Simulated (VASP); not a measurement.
**TePb: single point with PBE**

The system is TePb.

```
Te Pb
1.0
     0.00000    3.23100    3.23100
     3.23100    0.00000    3.23100
     3.23100    3.23100    0.00000
Te Pb
1 1
Direct
  0.50000 0.50000 0.50000
  0.00000 0.00000 0.00000
```

```yaml
Program: VASP 6.6.1
Task: single point
Functional: PBE
Potentials_or_basis: VASP PAW PBE potentials, release 64 (Te, Pb_d)
Cutoff: 500 eV
k_mesh: 4 × 4 × 4
Occupations: fermi-dirac, width 0.05 eV
Spin: no spin polarisation
Dipole_correction: no
Further_INCAR_settings: ALGO = Normal; EDIFF = 1e-06; NBANDS = 17
```

```
Pressure               : 2.1 GPa
Band gap on the k mesh : 0.73 eV
```

Levels at points of the mesh, in eV from the valence-band top:
| k point | band 8 | band 9 | band 10 | band 11 | band 12 | band 13 |
| --- | --- | --- | --- | --- | --- | --- |
| (0.00, 0.00, 0.00) | -1.35 | -1.35 | -1.35 | 4.08 | 4.08 | 4.08 |
| (0.50, 0.00, 0.00) | -0.89 | -0.89 | 0.00 | 0.73 | 1.27 | 1.27 |
| (0.50, 0.50, 0.00) | -4.50 | -2.80 | -2.80 | 3.29 | 5.48 | 5.48 |

Wall time 17 s on 1 thread of Intel(R) Xeon(R) Processor (Emerald Rapids), on a shared host, peak memory 0.2 GiB.

Caveat: the k points lie up to 0.42 Å⁻¹ apart; spin-orbit coupling is left out, which moves the levels of the heavy elements. A k mesh can miss the band edges.
